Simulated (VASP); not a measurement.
## MgHgO2: single point with PBE

Crystal: MgHgO2.

```
Mg O Hg
1.0
     6.87750    0.00000    0.00000
     0.00000    6.87750    0.00000
     0.00000    0.00000    5.11521
Mg O Hg
4 8 4
Cartesian
  0.0353 0.0029 0.0705
  -0.1022 3.4297 0.0326
  3.3666 -0.0055 0.0058
  3.3000 3.4077 0.1337
  -0.0887 1.6837 1.1176
  1.7087 0.0808 4.0533
  0.1273 5.1520 1.0301
  1.5734 3.4080 4.1269
  3.4127 1.6664 1.0221
  5.1583 -0.0302 4.0909
  3.4867 5.1880 1.0266
  5.0711 3.4617 4.0867
  1.7160 1.6828 2.4911
  1.7697 5.1951 2.5795
  5.1049 1.7600 2.5165
  5.1432 5.1494 2.5385
```

```json
{"Program": "VASP 6.6.1", "Task": "single point", "Functional": "PBE", "Potentials or basis": "VASP PAW PBE potentials, release 64 (Mg, O, Hg)", "Cutoff": "520 eV", "k mesh": "2 × 2 × 4", "Occupations": "fermi-dirac, width 0.039 eV", "Spin": "no spin polarisation", "Dipole correction": "no", "Further INCAR settings": "LREAL = Auto; ALGO = Normal; EDIFF = 1e-07; NBANDS = 66"}
```

```json
{
 "Pressure": "0.0 GPa",
 "Largest force": "1.185 eV/Å",
 "Band gap on the k mesh": "0.04 eV"
}
```

Forces in eV/Å, atoms in the order of the input:
```
Mg  -0.482 -0.095 -0.626
Mg  -0.037 -0.065 -0.025
Mg   0.773 -0.122 -0.487
Mg   0.210  0.346 -1.114
O    0.363  0.317 -0.735
O   -0.153 -0.369  0.420
O   -0.546 -0.080  0.137
O    0.710  0.034 -0.249
O   -0.161  0.217 -0.058
O   -0.008  0.203  0.105
O   -0.390 -0.337 -0.028
O   -0.332 -0.266  0.336
Hg  -0.114  0.472  0.525
Hg  -0.128 -0.345  0.430
Hg  -0.076 -0.111  1.086
Hg   0.372  0.201  0.281
```

Stress tensor (GPa, compression positive):
```
 0.55 -0.11  0.09
-0.11 -0.42  0.01
 0.09  0.01 -0.21
```

Levels at points of the mesh, in eV from the valence-band top:
```tsv
k point	band 48	band 49	band 50	band 51	band 52	band 53	band 54	band 55	band 56	band 57
(0.00, 0.00, 0.00)	-0.88	-0.39	-0.23	-0.03	0.00	0.04	3.38	3.41	4.69	4.70
(0.50, 0.00, 0.00)	-0.89	-0.72	-0.56	-0.13	-0.03	1.65	1.77	3.70	3.91	4.75
(0.00, 0.50, 0.00)	-0.70	-0.62	-0.55	-0.15	-0.14	1.64	1.70	3.62	3.85	5.13
(0.50, 0.50, 0.00)	-1.05	-0.51	-0.43	-0.40	-0.36	2.35	2.44	2.50	2.65	6.45
(0.00, 0.00, 0.50)	-0.66	-0.32	-0.29	-0.23	-0.09	2.15	2.77	2.88	4.08	4.94
(0.50, 0.00, 0.50)	-0.65	-0.60	-0.50	-0.21	-0.10	2.39	2.53	3.76	3.91	5.42
(0.00, 0.50, 0.50)	-0.62	-0.55	-0.49	-0.30	-0.28	2.39	2.45	3.75	3.99	5.54
(0.50, 0.50, 0.50)	-0.85	-0.23	-0.18	-0.17	-0.12	2.89	2.99	3.08	3.17	6.45
```

Run time: 5.3 min on 1 thread of Intel(R) Xeon(R) Platinum 8124M CPU @ 3.00GHz (Skylake/Cascade Lake), on a shared host, peak memory 0.4 GiB.

Caveat: the k points lie up to 0.46 Å⁻¹ apart; the smearing spreads over this small gap; the atoms stand as in a frame of molecular dynamics; spin-orbit coupling is left out, which moves the levels of the heavy elements; forces of over 1 eV/Å act on the atoms, so gaps and moduli don't describe the material at rest.
